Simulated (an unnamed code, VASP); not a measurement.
# Sc3Cu in VASP and in the unnamed code

```
CELL_PARAMETERS angstrom
-1.99552 1.99552 4.45753
1.99552 -1.99552 4.45753
1.99552 1.99552 -4.45753
ATOMIC_POSITIONS crystal
Sc 0.50000 0.50000 0.00000
Sc 0.25000 0.75000 0.50000
Sc 0.75000 0.25000 0.50000
Cu 0.00000 0.00000 0.00000
```

Alike in both runs: task relaxation of cell and atoms; functional PBE; k mesh 6 × 6 × 6; occupations gaussian, width 0.1 eV; no spin polarisation.

|  | VASP | unnamed code |
| --- | --- | --- |
| version | VASP 6.6.1 | unnamed code |
| potentials or method | VASP PAW PBE potentials, release 64 (Sc_sv, Cu) | scalar-relativistic, plane waves, PAW |
| plane-wave cutoff (eV) | 600 | 420 |
| valence electrons in the cell | 44 | 52 |

```tsv
	VASP	unnamed code	unnamed code less VASP
gap on the k mesh at the Fermi level, each at its own relaxed structure (eV)	none	none	-
relaxed volume (Å³/atom)	20.91	20.79	-0.123
relaxed length of the cell vector where the two differ most in proportion (Å)	5.687	5.669	-0.0179
```

A gap of «none» marks a metal or a gap that the smearing closes. VASP's potentials hold 44 valence electrons a cell and the unnamed code's 52, so a difference there can come from the potentials and not from the codes.

The k mesh is coarse, so the values compare programs but aren't converged. Noted on VASP's run: the volume moved by over 15 %.

Cost of the runs:

- unnamed code: 35 s of wall time on 1 thread of an Intel Xeon Platinum 8259CL (Skylake/Cascade Lake), started by `dft run input.yaml --threads 1 --pin off --max-ram 2560MiB --backend cpu --events-out ev --progress --plain --runs-dir out`.

Each run was timed once on a shared host, so it is rough. The unnamed code's time covers its whole relaxation, of 6 steps. The unnamed code was a development build. These times show the scale of the cost.
